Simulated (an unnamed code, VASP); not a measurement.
One calculation of BiS, two programs

```
Bi S
1.0
     0.00000    2.87492    2.87492
     2.87492    0.00000    2.87492
     2.87492    2.87492    0.00000
Bi S
1 1
Direct
  0.00000 0.00000 0.00000
  0.50000 0.50000 0.50000
```

Alike in both runs: task single point; functional r2SCAN; k mesh 5 × 5 × 5; no spin polarisation.

|  | VASP | unnamed code |
| --- | --- | --- |
| version | VASP 6.6.1 | unnamed code |
| potentials or method | VASP PAW PBE potentials, release 64 (Bi_d, S), cutoff 550 eV | PAW plane waves |
| occupations | fermi-dirac, width 0.1 eV | fermi-dirac |
| valence electrons in the cell | 21 | 21 |

|  | VASP | unnamed code | unnamed code less VASP |
| --- | --- | --- | --- |
| gap on the k mesh at the Fermi level (eV) | none | none | - |
| pressure (GPa) | 7.4 | 7.4 | 0.00 |

VASP's potentials were made for PBE, not for r2SCAN. A gap of «none» marks a metal or a gap that the smearing closes.

The k mesh is coarse, so the values compare programs but aren't converged. Spin-orbit coupling is off throughout.

How long it took:

|  | VASP | unnamed code |
| --- | --- | --- |
| wall time | not given | 2.2 s |
| run on | 1 core | 1 thread |
| processor | Intel Xeon Platinum 8488C (Sapphire Rapids) | Arm Neoverse V1 |
| launch command | `mpirun -np 1 vasp_std > vasp.out` | `dft run input.yaml --threads 1 --pin off --max-ram 2560MiB --backend cpu --events-out ev --progress --plain --runs-dir out` |

Each time is that of a single run on a shared host, so it is rough. A time includes anything else that the run computed. The unnamed code was a development build.
